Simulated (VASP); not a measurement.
AlGa2As3, 6 atoms in the cell. The structure is trigonal, space group P3m1 (No. 156). Conventional cell: a = 4.059 Å, b = 4.059 Å, c = 9.940 Å, α = 90.00°, β = 90.00°, γ = 120.00°. Within 3.3 Å of Al (site symmetry 3m) lie 4 As at 2.48 Å. Ga (site symmetry 3m) has 4 As at 2.49 Å within 3.3 Å. Ga (site symmetry 3m) has 4 As at 2.48 to 2.49 Å within 3.3 Å. Within 3.3 Å of As (site symmetry 3m) lie 3 Al at 2.48 Å and 1 Ga at 2.49 Å. As (site symmetry 3m) has 4 Ga at 2.48 to 2.49 Å within 3.3 Å. As (site symmetry 3m) has 1 Al at 2.48 Å and 3 Ga at 2.49 Å within 3.3 Å. 

- Program: VASP 6.6.1
- Task: single point
- Functional: PBE
- Potentials or basis: VASP PAW PBE potentials, release 64 (Al, Ga_d, As)
- Cutoff: 520 eV
- k mesh: 12 × 12 × 4
- Occupations: gaussian, width 0.02 eV
- Spin: no spin polarisation
- Dipole correction: no
- k mesh for the DOS: 18 × 18 × 6
- Occupations for the DOS: tetrahedron
- Further INCAR settings: ALGO = Normal; EDIFF = 1e-06; NBANDS = 31

Potentials or basis: VASP PAW PBE potentials, release 64 (Al, Ga_d, As).

The run is started by

```console
$ cat potpaw_PBE.64/Al/POTCAR potpaw_PBE.64/Ga_d/POTCAR potpaw_PBE.64/As/POTCAR > POTCAR
$ cp INCAR.step1 INCAR
$ cp KPOINTS.step1 KPOINTS
$ mpirun -np 1 vasp_std > vasp.out
$ cp INCAR.step2 INCAR
$ cp KPOINTS.step2 KPOINTS
$ mpirun -np 1 vasp_std > vasp.out
```

Hardware: 1 thread of Intel(R) Xeon(R) 6975P-C (Granite Rapids), with other jobs on the host.

Q: How long does it take, and how much memory?

A: Wall time 6.6 min on 1 thread of Intel(R) Xeon(R) 6975P-C (Granite Rapids), with other jobs on the host, peak memory 0.83 GiB. Counts: k points 202.
